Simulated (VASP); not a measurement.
# Ga4AsP3 in VASP: a series of runs

Runs on Ga4AsP3. Level: PBE. Tasks: single point.

Everything below comes from runs of VASP 6.6.1. Logs are shortened: lines on timing, memory, paths and dates and some standing lists are left out, and cuts for length are marked.

### Step 1. The cell of the first run

It takes space group P-4m2 (No. 115, tetragonal). The conventional cell has a = 3.935 Å, b = 3.935 Å, c = 11.130 Å, α = 90.00°, β = 90.00°, γ = 90.00°. Ga (site symmetry 2mm) has 2 P at 2.39 Å and 2 As at 2.46 Å within 3.2 Å. Within 3.2 Å of Ga (site symmetry 2mm) lie 4 P at 2.39 to 2.40 Å. P (site symmetry -4m2) has 4 Ga at 2.39 Å within 3.2 Å. P (site symmetry 2mm) has 4 Ga at 2.39 to 2.40 Å within 3.2 Å. Within 3.2 Å of As (site symmetry -4m2) lie 4 Ga at 2.46 Å.

### Step 2. Single point, PBE

The input, INCAR:

```
SYSTEM = Ga4AsP3
ALGO = Normal ; EDIFF = 1E-6
ENCUT = 520 ; GGA = PE
ISIF = 2 ; ISMEAR = 0
LASPH = .True. ; LCHARG = .True.
LELF = .True. ; LREAL = .False.
LVHAR = .True. ; LWAVE = .False.
NBANDS = 46 ; NELM = 80
PREC = Accurate ; SIGMA = 0.1
```

The input, KPOINTS:

```
k-points
0
Gamma
  4 4 2
  0 0 0
```

The input, POSCAR:

```
Ga4AsP3
1.0
    3.9346742000      0.0000000000      0.0000000000
    0.0000000000      3.9346742000      0.0000000000
    0.0000000000      0.0000000000     11.1296025000
Ga P As
4 3 1
Direct
    0.5000000000      0.0000000000      0.8679640000
    0.0000000000      0.5000000000      0.6225670000
    0.5000000000      0.0000000000      0.3774330000
    0.0000000000      0.5000000000      0.1320360000
    0.0000000000      0.0000000000      0.5000000000
    0.5000000000      0.5000000000      0.2546580000
    0.5000000000      0.5000000000      0.7453420000
    0.0000000000      0.0000000000      0.0000000000
```

Potentials or basis: VASP PAW PBE potentials, release 64 (Ga_d, P, As).

Run with:

```
cat potpaw_PBE.64/Ga_d/POTCAR potpaw_PBE.64/P/POTCAR potpaw_PBE.64/As/POTCAR > POTCAR
mpirun -np 1 vasp_std > vasp.out
```

OUTCAR:

```text
SYSTEM = Ga4AsP3
   EDIFF = 1E-6
   ENCUT = 520
   GGA = PE
   ISIF = 2
   ISMEAR = 0
   LASPH = .True.
   LREAL = .False.
   NELM = 80
   PREC = Accurate

 ion  position               nearest neighbor table
   1  0.500  0.000  0.868-   7 2.39   7 2.39   8 2.46   8 2.46
   2  0.000  0.500  0.623-   5 2.39   5 2.39   7 2.40   7 2.40
   3  0.500  0.000  0.377-   5 2.39   5 2.39   6 2.40   6 2.40
   4  0.000  0.500  0.132-   6 2.39   6 2.39   8 2.46   8 2.46
   5  0.000  0.000  0.500-   2 2.39   3 2.39   2 2.39   3 2.39
   6  0.500  0.500  0.255-   4 2.39   4 2.39   3 2.40   3 2.40
   7  0.500  0.500  0.745-   1 2.39   1 2.39   2 2.40   2 2.40
   8  0.000  0.000  0.000-   1 2.46   4 2.46   4 2.46   1 2.46

  LATTYP: Found a simple tetragonal cell.
 ALAT       =     3.9346742000
 C/A-ratio  =     2.8285956941

  Lattice vectors:

 A1 = (   3.9346742000,   0.0000000000,   0.0000000000)
 A2 = (   0.0000000000,   3.9346742000,   0.0000000000)
 A3 = (   0.0000000000,   0.0000000000,  11.1296025000)

Analysis of symmetry for initial positions (statically):
=====================================================================
 Subroutine PRICEL returns:
 Original cell was already a primitive cell.

 Routine SETGRP: Setting up the symmetry group for a
 simple tetragonal supercell.

 Subroutine GETGRP returns: Found  8 space group operations
 (whereof  8 operations were pure point group operations)
 out of a pool of 16 trial point group operations.

The static configuration has the point symmetry D_2d.

Analysis of symmetry for dynamics (positions and initial velocities):
=====================================================================
 Subroutine PRICEL returns:
 Original cell was already a primitive cell.

 Routine SETGRP: Setting up the symmetry group for a
 simple tetragonal supercell.

 Subroutine GETGRP returns: Found  8 space group operations
 (whereof  8 operations were pure point group operations)
 out of a pool of 16 trial point group operations.

The dynamic configuration has the point symmetry D_2d.

 Subroutine INISYM returns: Found  8 space group operations
 (whereof  8 operations are pure point group operations),
 and found     1 'primitive' translations

----------------------------------------------------------------------------------------

                                     Primitive cell

  volume of cell :     172.3047

  direct lattice vectors                    reciprocal lattice vectors
     3.934674200  0.000000000  0.000000000     0.254150649  0.000000000  0.000000000
     0.000000000  3.934674200  0.000000000     0.000000000  0.254150649  0.000000000
     0.000000000  0.000000000 11.129602500     0.000000000  0.000000000  0.089850469

  length of vectors
     3.934674200  3.934674200 11.129602500     0.254150649  0.254150649  0.089850469

  position of ions in fractional coordinates (direct lattice)
     0.500000000  0.000000000  0.867964000
     0.000000000  0.500000000  0.622567000
     0.500000000  0.000000000  0.377433000
     0.000000000  0.500000000  0.132036000
     0.000000000  0.000000000  0.500000000
     0.500000000  0.500000000  0.254658000
     0.500000000  0.500000000  0.745342000
     0.000000000  0.000000000  0.000000000

  ion indices of the primitive-cell ions
   primitive index   ion index
                 1           1
                 2           2
                 3           3
                 4           4
                 5           5
                 6           6
                 7           7
                 8           8

----------------------------------------------------------------------------------------

 KPOINTS: k-points

Automatic generation of k-mesh.
 Grid dimensions read from file:
 generate k-points for:    4    4    2

 Generating k-lattice:

  Cartesian coordinates                     Fractional coordinates (reciprocal lattice)
     0.063537662  0.000000000  0.000000000     0.250000000  0.000000000  0.000000000
     0.000000000  0.063537662  0.000000000     0.000000000  0.250000000  0.000000000
     0.000000000  0.000000000  0.044925234     0.000000000  0.000000000  0.500000000

  Length of vectors
     0.063537662  0.063537662  0.044925234

  Shift w.r.t. Gamma in fractional coordinates (k-lattice)
     0.000000000  0.000000000  0.000000000

 Subroutine IBZKPT returns following result:
 ===========================================

 Found     12 irreducible k-points:

 Following reciprocal coordinates:
            Coordinates               Weight
  0.000000  0.000000  0.000000      1.000000
  0.250000  0.000000  0.000000      4.000000
  0.500000  0.000000  0.000000      2.000000
  0.250000  0.250000  0.000000      4.000000
  0.500000  0.250000  0.000000      4.000000
  0.500000  0.500000  0.000000      1.000000
  0.000000  0.000000  0.500000      1.000000
  0.250000  0.000000  0.500000      4.000000
  0.500000  0.000000  0.500000      2.000000
  0.250000  0.250000  0.500000      4.000000
[... 109 lines left out ...]
     45       9.7066      0.00000
     46       9.7245      0.00000

 k-point     4 :       0.2500    0.2500    0.0000
  band No.  band energies     occupation
      1     -10.5376      2.00000
      2     -10.5133      2.00000
      3     -10.5116      2.00000
      4     -10.4949      2.00000
      5     -10.4372      2.00000
      6     -10.4334      2.00000
[... 38 lines left out ...]
     45       9.8445      0.00000
     46       9.8618      0.00000

 k-point     5 :       0.5000    0.2500    0.0000
  band No.  band energies     occupation
      1     -10.5440      2.00000
      2     -10.5313      2.00000
      3     -10.5205      2.00000
      4     -10.5096      2.00000
      5     -10.4315      2.00000
      6     -10.4256      2.00000
[... 38 lines left out ...]
     45      10.2996      0.00000
     46      10.3289      0.00000

 k-point     6 :       0.5000    0.5000    0.0000
  band No.  band energies     occupation
      1     -10.5599      2.00000
      2     -10.5473      2.00000
      3     -10.5315      2.00000
      4     -10.5227      2.00000
      5     -10.4243      2.00000
      6     -10.4061      2.00000
[... 38 lines left out ...]
     45       9.9564      0.00000
     46       9.9738      0.00000

 k-point     7 :       0.0000    0.0000    0.5000
  band No.  band energies     occupation
      1     -10.5453      2.00000
      2     -10.5204      2.00000
      3     -10.4666      2.00000
      4     -10.4558      2.00000
      5     -10.4558      2.00000
      6     -10.4473      2.00000
[... 38 lines left out ...]
     45       8.8549      0.00000
     46       8.8771      0.00000

 k-point     8 :       0.2500    0.0000    0.5000
  band No.  band energies     occupation
      1     -10.5361      2.00000
      2     -10.5149      2.00000
      3     -10.4885      2.00000
      4     -10.4752      2.00000
      5     -10.4510      2.00000
      6     -10.4385      2.00000
[... 38 lines left out ...]
     45       8.8690      0.00000
     46       9.1407      0.00000

 k-point     9 :       0.5000    0.0000    0.5000
  band No.  band energies     occupation
      1     -10.5294      2.00000
      2     -10.5203      2.00000
      3     -10.5054      2.00000
      4     -10.4957      2.00000
      5     -10.4411      2.00000
      6     -10.4400      2.00000
[... 38 lines left out ...]
     45       9.1180      0.00000
     46       9.1319      0.00000

 k-point    10 :       0.2500    0.2500    0.5000
  band No.  band energies     occupation
      1     -10.5367      2.00000
      2     -10.5168      2.00000
      3     -10.5106      2.00000
      4     -10.4930      2.00000
      5     -10.4374      2.00000
      6     -10.4334      2.00000
[... 38 lines left out ...]
     45       9.4752      0.00000
     46       9.6262      0.00000

 k-point    11 :       0.5000    0.2500    0.5000
  band No.  band energies     occupation
      1     -10.5436      2.00000
      2     -10.5302      2.00000
      3     -10.5219      2.00000
      4     -10.5107      2.00000
      5     -10.4290      2.00000
      6     -10.4251      2.00000
[... 38 lines left out ...]
     45      10.4244      0.00000
     46      10.4466      0.00000

 k-point    12 :       0.5000    0.5000    0.5000
  band No.  band energies     occupation
      1     -10.5582      2.00000
      2     -10.5436      2.00000
      3     -10.5360      2.00000
      4     -10.5259      2.00000
      5     -10.4192      2.00000
      6     -10.4062      2.00000
[... 38 lines left out ...]
     45      12.2849      0.00000
     46      12.3892      0.00000

------------------------ aborting loop because EDIFF is reached ----------------------------------------

  FORCE on cell =-STRESS in cart. coord.  units (eV):
  Direction    XX          YY          ZZ          XY          YZ          ZX
  --------------------------------------------------------------------------------------
  -------------------------------------------------------------------------------------
  Total        0.4739897      0.4739897     -0.4949686      0.0000000      0.0000000      0.0000000
  in kB        4.4073978      4.4073978     -4.6024705      0.0000000      0.0000000      0.0000000
  external PRESSURE =       1.4041084 kB  Pullay stress =       0.0000000 kB

 VOLUME and BASIS-vectors are now :
 -----------------------------------------------------------------------------
  energy-cutoff  :      520.00
  volume of cell :      172.30
      direct lattice vectors                 reciprocal lattice vectors
     3.934674200  0.000000000  0.000000000     0.254150649  0.000000000  0.000000000
     0.000000000  3.934674200  0.000000000     0.000000000  0.254150649  0.000000000
     0.000000000  0.000000000 11.129602500     0.000000000  0.000000000  0.089850469

 POSITION                                       TOTAL-FORCE (eV/Angst)
 -----------------------------------------------------------------------------------
      1.96734      0.00000      9.66009        -0.000000      0.000000     -0.008223
      0.00000      1.96734      6.92892        -0.000000     -0.000000      0.002338
      1.96734      0.00000      4.20068        -0.000000      0.000000     -0.002338
      0.00000      1.96734      1.46951        -0.000000      0.000000      0.008223
      0.00000      0.00000      5.56480        -0.000000      0.000000      0.000000
      1.96734      1.96734      2.83424        -0.000000     -0.000000      0.004454
      1.96734      1.96734      8.29536         0.000000      0.000000     -0.004454
      0.00000      0.00000      0.00000        -0.000000      0.000000      0.000000
 -----------------------------------------------------------------------------------
    total drift:                                0.000000      0.000000      0.000000

  FREE ENERGIE OF THE ION-ELECTRON SYSTEM (eV)
  ---------------------------------------------------
  free  energy   TOTEN  =       -35.3986964189 eV

  energy  without entropy=      -35.3986964189  energy(sigma->0) =      -35.39869642
```

Wall time 61 s (1 thread of Intel Xeon Platinum 8559C (Emerald Rapids), shared host); peak memory 0.29 GiB.

Results:

```
Free energy            : -35.3987 eV
Pressure               : 0.1 GPa
Largest force          : 0.008 eV/Å
Band gap on the k mesh : 1.16 eV
```

Forces on the atoms (eV/Å):
```
Ga   0.000  0.000 -0.008
Ga   0.000  0.000  0.002
Ga   0.000  0.000 -0.002
Ga   0.000  0.000  0.008
P    0.000  0.000  0.000
P    0.000  0.000  0.004
P    0.000  0.000 -0.004
As   0.000  0.000  0.000
```

Levels at points of the mesh, in eV from the valence-band top:
| k point | band 33 | band 34 | band 35 | band 36 | band 37 | band 38 | band 39 | band 40 |
| --- | --- | --- | --- | --- | --- | --- | --- | --- |
| (0.00, 0.00, 0.00) | -1.50 | -0.05 | 0.00 | 0.00 | 1.16 | 1.61 | 1.66 | 2.01 |
| (0.50, 0.00, 0.00) | -1.27 | -1.13 | -1.11 | -0.68 | 1.33 | 1.36 | 2.81 | 3.04 |
| (0.50, 0.50, 0.00) | -2.67 | -2.60 | -2.60 | -2.53 | 1.49 | 1.76 | 1.76 | 1.76 |
| (0.00, 0.00, 0.50) | -0.79 | -0.79 | -0.47 | -0.47 | 1.52 | 1.60 | 2.37 | 2.45 |
| (0.50, 0.00, 0.50) | -1.32 | -1.32 | -1.30 | -0.68 | 2.27 | 2.30 | 2.32 | 2.48 |
| (0.50, 0.50, 0.50) | -3.00 | -3.00 | -2.97 | -2.85 | 2.50 | 2.68 | 2.73 | 2.82 |

### Step 3. Single point, PBE

The input, INCAR:

```
ALGO = Normal
EDIFF = 1E-6
ENCUT = 520
GGA = PE
ISIF = 2
ISMEAR = 0
LASPH = True
LCHARG = False
LREAL = False
LWAVE = False
NBANDS = 46
NELM = 100
PREC = Accurate
SIGMA = 0.1
```

The input, KPOINTS:

```
k-points
0
Gamma
  4 4 2
```

POSCAR is that of step 2.

Potentials or basis: VASP PAW PBE potentials, release 64 (Ga_d, P, As).

Run with:

```
cat potpaw_PBE.64/Ga_d/POTCAR potpaw_PBE.64/P/POTCAR potpaw_PBE.64/As/POTCAR > POTCAR
mpirun -np 1 vasp_std > vasp.out
```

It took 57 s on 1 thread of Intel Xeon Platinum 8559C (Emerald Rapids), shared host; peak memory 0.29 GiB.

Results (log left out):

| Property | Result |
| --- | --- |
| Free energy | -35.3987 eV |
| Pressure | 0.1 GPa |
| Largest force | 0.008 eV/Å |
| Band gap on the k mesh | 1.16 eV |

Forces on the atoms (eV/Å):
```
Ga   0.000  0.000 -0.008
Ga   0.000  0.000  0.002
Ga   0.000  0.000 -0.002
Ga   0.000  0.000  0.008
P    0.000  0.000  0.000
P    0.000  0.000  0.004
P    0.000  0.000 -0.004
As   0.000  0.000  0.000
```

Stress tensor (GPa, compression positive):
```
 0.44  0.00  0.00
 0.00  0.44  0.00
 0.00  0.00 -0.46
```

Levels at points of the mesh, in eV from the valence-band top:
| k point | band 32 | band 33 | band 34 | band 35 | band 36 | band 37 | band 38 | band 39 | band 40 | band 41 |
| --- | --- | --- | --- | --- | --- | --- | --- | --- | --- | --- |
| (0.00, 0.00, 0.00) | -1.50 | -1.50 | -0.05 | 0.00 | 0.00 | 1.16 | 1.61 | 1.66 | 2.01 | 2.27 |
| (0.50, 0.00, 0.00) | -1.32 | -1.27 | -1.13 | -1.11 | -0.68 | 1.33 | 1.36 | 2.81 | 3.04 | 4.54 |
| (0.50, 0.50, 0.00) | -3.29 | -2.67 | -2.60 | -2.60 | -2.53 | 1.49 | 1.76 | 1.76 | 1.76 | 4.60 |
| (0.00, 0.00, 0.50) | -1.67 | -0.79 | -0.79 | -0.47 | -0.47 | 1.52 | 1.60 | 2.37 | 2.45 | 2.48 |
| (0.50, 0.00, 0.50) | -2.21 | -1.32 | -1.32 | -1.30 | -0.68 | 2.27 | 2.30 | 2.32 | 2.48 | 4.42 |
| (0.50, 0.50, 0.50) | -3.05 | -3.00 | -3.00 | -2.97 | -2.85 | 2.50 | 2.68 | 2.73 | 2.82 | 2.82 |

### Step 4. Single point, PBE

The input, INCAR:

```
  ALGO = Normal
  EDIFF = 1E-6
  ENCUT = 520
  GGA = PE
  ISIF = 2
  ISMEAR = 0
  LASPH = T
  LCHARG = F
  LREAL = F
  LWAVE = F
  NBANDS = 46
  NELM = 60
  PREC = Accurate
  SIGMA = 0.1
```

KPOINTS is that of step 3.

The input, POSCAR:

```
Ga4AsP3
1.0
    3.9525916683      0.0002833689      0.0000995962
    0.0002825716      3.9528872327      0.0001332321
   -0.0003071398     -0.0007118682     11.0395849127
Ga P As
4 3 1
Direct
    0.4998580436     -0.0000294205      0.8679364650
    0.0001018520      0.5000098406      0.6225378944
    0.4999725075     -0.0000455305      0.3774584761
    0.0000619221      0.5000760078      0.1320552669
   -0.0000125643     -0.0000010001      0.5000025479
    0.5000523646      0.4999578500      0.2547718435
    0.5000829432      0.4999754162      0.7452347345
   -0.0001170686      0.0000568363      0.0000027716
```

Run with:

```
cat potpaw_PBE.64/Ga_d/POTCAR potpaw_PBE.64/P/POTCAR potpaw_PBE.64/As/POTCAR > POTCAR
mpirun -np 1 vasp_std > vasp.out
```

Run time: 88 s. Hardware: 1 thread of Intel Xeon Platinum 8559C (Emerald Rapids), shared host; peak memory 0.33 GiB.

The run converged. Its results:

| Item | Value |
| --- | --- |
| Free energy | -35.4030 eV |
| Pressure | 0.1 GPa |
| Largest force | 0.016 eV/Å |
| Band gap on the k mesh | 1.15 eV |

Forces on the atoms (eV/Å):
```
Ga   0.001  0.000 -0.015
Ga  -0.001  0.000 -0.002
Ga   0.000  0.000  0.002
Ga   0.000 -0.001  0.016
P    0.000  0.000  0.000
P    0.000  0.000 -0.006
P   -0.001  0.000  0.005
As   0.000  0.000  0.000
```

Levels at points of the mesh, in eV from the valence-band top:
| k point | band 33 | band 34 | band 35 | band 36 | band 37 | band 38 | band 39 | band 40 |
| --- | --- | --- | --- | --- | --- | --- | --- | --- |
| (0.00, 0.00, 0.00) | -1.54 | -0.02 | -0.02 | 0.00 | 1.15 | 1.57 | 1.59 | 1.95 |
| (0.50, 0.00, 0.00) | -1.31 | -1.08 | -1.05 | -0.73 | 1.33 | 1.35 | 2.76 | 2.99 |
| (0.00, 0.50, 0.00) | -1.31 | -1.08 | -1.05 | -0.73 | 1.33 | 1.35 | 2.76 | 2.99 |
| (0.50, 0.50, 0.00) | -2.64 | -2.56 | -2.56 | -2.50 | 1.53 | 1.79 | 1.81 | 1.81 |
| (0.00, 0.00, 0.50) | -0.81 | -0.81 | -0.50 | -0.50 | 1.45 | 1.54 | 2.34 | 2.43 |
| (0.50, 0.00, 0.50) | -1.36 | -1.36 | -1.34 | -0.74 | 2.24 | 2.27 | 2.29 | 2.46 |
| (0.00, 0.50, 0.50) | -1.36 | -1.36 | -1.34 | -0.74 | 2.24 | 2.28 | 2.29 | 2.46 |
| (0.50, 0.50, 0.50) | -2.98 | -2.98 | -2.95 | -2.84 | 2.56 | 2.74 | 2.79 | 2.89 |

### Step 5. Single point, PBE

The input, INCAR:

```
SYSTEM = Ga4AsP3
PREC = Accurate
ENCUT = 520
EDIFF = 1E-6
ISMEAR = 0
SIGMA = 0.02
LREAL = .FALSE.
LASPH = .TRUE.
NELM = 100
ALGO = Normal
ISIF = 2
LWAVE = .FALSE.
LCHARG = .FALSE.
GGA = PE
NBANDS = 46
```

The input, KPOINTS:

```
regular mesh
0
G
  8 8 4
  0 0 0
```

The input, POSCAR:

```
Ga4AsP3
1.0
    3.9346742000      0.0000000000      0.0000000000
    0.0000000000      3.9346742000      0.0000000000
    0.0000000000      0.0000000000     11.1296025000
Ga P As
4 3 1
Direct
    0.5000000000      0.0000000000      0.8679640000
    0.0000000000      0.5000000000      0.6225670000
    0.5000000000      0.0000000000      0.3774330000
    0.0000000000      0.5000000000      0.1320360000
    0.0000000000      0.0000000000      0.5000000000
    0.5000000000      0.5000000000      0.2546580000
    0.5000000000      0.5000000000      0.7453420000
    0.0000000000      0.0000000000      0.0000000000
```

Run with:

```
cat potpaw_PBE.64/Ga_d/POTCAR potpaw_PBE.64/P/POTCAR potpaw_PBE.64/As/POTCAR > POTCAR
mpirun -np 1 vasp_std > vasp.out
```

It took 3.1 min on 1 thread of Intel Xeon Platinum 8559C (Emerald Rapids), shared host; peak memory 0.44 GiB.

Results (log left out):

| Property | Result |
| --- | --- |
| Free energy | -35.6028 eV |
| Pressure | 0.0 GPa |
| Largest force | 0.016 eV/Å |
| Band gap on the k mesh | 1.16 eV |

Forces on the atoms (eV/Å):
```
Ga   0.000  0.000 -0.016
Ga   0.000  0.000  0.000
Ga   0.000  0.000  0.000
Ga   0.000  0.000  0.016
P    0.000  0.000  0.000
P    0.000  0.000  0.001
P    0.000  0.000 -0.001
As   0.000  0.000  0.000
```

Levels at points of the mesh, in eV from the valence-band top:
```tsv
k point	band 33	band 34	band 35	band 36	band 37	band 38	band 39	band 40
(0.00, 0.00, 0.00)	-1.50	-0.05	0.00	0.00	1.16	1.62	1.67	2.02
(0.50, 0.00, 0.00)	-1.27	-1.13	-1.10	-0.68	1.34	1.37	2.83	3.05
(0.50, 0.50, 0.00)	-2.66	-2.59	-2.59	-2.52	1.50	1.77	1.77	1.77
(0.00, 0.00, 0.50)	-0.78	-0.78	-0.47	-0.47	1.53	1.61	2.38	2.46
(0.50, 0.00, 0.50)	-1.31	-1.31	-1.29	-0.68	2.28	2.31	2.33	2.49
(0.50, 0.50, 0.50)	-3.00	-3.00	-2.96	-2.84	2.51	2.69	2.74	2.83
```

### Step 6. The runs side by side

```tsv
cell	k mesh	smearing	gap on the mesh (eV)	pressure (GPa)	largest force (eV/Å)
a = 3.935, b = 3.935, c = 11.130 Å, 8 atoms, atomic positions A	4 × 4 × 2	gaussian 0.1 eV	1.16	0.1	0.01
a = 3.953, b = 3.953, c = 11.040 Å, 8 atoms, atomic positions B	4 × 4 × 2	gaussian 0.1 eV	1.15	0.1	0.02
a = 3.935, b = 3.935, c = 11.130 Å, 8 atoms, atomic positions A	8 × 8 × 4	gaussian 0.02 eV	1.16	0.0	0.02
```

Alike in all rows: task single point; level PBE; potentials or basis VASP PAW PBE potentials, release 64 (Ga_d, P, As); no spin polarisation; cutoff (eV) 520.

Absolute energies hang on the potentials; compare differences alone.
